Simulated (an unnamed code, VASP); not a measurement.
## Nb2Sn2S: VASP beside the unnamed code

```
CELL_PARAMETERS angstrom
-1.96682 1.96682 6.95771
1.96682 -1.96682 6.95771
1.96682 1.96682 -6.95771
ATOMIC_POSITIONS crystal
Nb 0.40605 0.40605 0.00000
Nb 0.59395 0.59395 0.00000
Sn 0.75000 0.25000 0.50000
Sn 0.25000 0.75000 0.50000
S 0.00000 0.00000 0.00000
```

Change from the starting cell: species swapped into the YMn2Si2 type (I4/mmm, No. 139).

Alike in both runs: functional PBE; k mesh 6 × 6 × 6; occupations gaussian, width 0.1 eV; no spin polarisation.

The unnamed code relaxed the structure, and its values are those at the end. VASP's run is a single point on that final structure, the one shown.

|  | VASP | unnamed code |
| --- | --- | --- |
| version | VASP 6.6.1 | unnamed code |
| potentials or method | VASP PAW PBE potentials, release 64 (Nb_sv, Sn_d, S) | scalar-relativistic, plane waves, PAW |
| plane-wave cutoff (eV) | 520 | 420 |
| valence electrons in the cell | 60 | 60 |

The unnamed code gave:

| Property | Result |
| --- | --- |
| gap on the k mesh at the Fermi level (eV) | none |
| pressure (GPa) | 0.0 |

**Question.** Which values does VASP return?

**Answer.** gap on the k mesh at the Fermi level (eV): none; pressure (GPa): -0.1.

A gap of «none» marks a metal or a gap that the smearing closes.

The k mesh is coarse, so the values compare programs but aren't converged.

Cost of the runs:

- unnamed code: 62 s of wall time on 1 thread of an Arm Neoverse V2, started by `dft run input.yaml --threads 1 --pin off --max-ram 2560MiB --backend cpu --events-out ev --progress --plain --runs-dir out`.

Each time is that of a single run on a host shared with other jobs, which can slow it. The unnamed code's time covers its whole relaxation, of 10 steps. The unnamed code was a development build.
